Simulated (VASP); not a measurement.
A run of VASP 6.6.1 is set up as follows.

The input INCAR:

```
SYSTEM = ZnSe
PREC = Accurate
ENCUT = 400
EDIFF = 1E-6
ISMEAR = 0
SIGMA = 0.02
LREAL = .FALSE.
LASPH = .TRUE.
NELM = 120
ALGO = Normal
ISIF = 2
LWAVE = .FALSE.
LCHARG = .FALSE.
LDIPOL = .TRUE.
IDIPOL = 3
DIPOL = 0.5 0.5 0.500
GGA = PE
IVDW = 12
NBANDS = 16
GGA_COMPAT = .FALSE.
NELMDL = -8
```

File KPOINTS:

```
regular mesh
0
G
  9 9 1
  0 0 0
```

File POSCAR:

```
ZnSe
1.0
    4.0653986975      0.0000000000      0.0000000000
   -2.0326993488      3.5207385485      0.0000000000
    0.0000000000      0.0000000000     28.0000000000
Zn Se
1 1
Direct
    0.3333333333      0.6666666667      0.5045758544
    0.6666666667      0.3333333333      0.4954241456
```

Potentials or basis: VASP PAW PBE potentials, release 64 (Zn, Se).

The run is started by

```bash
$ cat potpaw_PBE.64/Zn/POTCAR potpaw_PBE.64/Se/POTCAR > POTCAR
$ mpirun -np 1 vasp_std > vasp.out
```

Problem. What does it give for the dispersion energy per atom?

Solution. -0.136 eV.

Problem. What does it give for the band gap on the k mesh?

Solution. 1.88 eV.

Problem. Estimate the largest force.

Solution. 0.008 eV/Å.

Forces in eV/Å, atoms in the order of the input:
```
Zn   0.000  0.000  0.008
Se   0.000  0.000 -0.008
```

Time and hardware: the PBE+D3(BJ) single point behind this (2 atoms in its input) took 3 min (wall time) on one MPI rank of Intel Xeon 8481C. The host was shared with other jobs, which can slow a run.
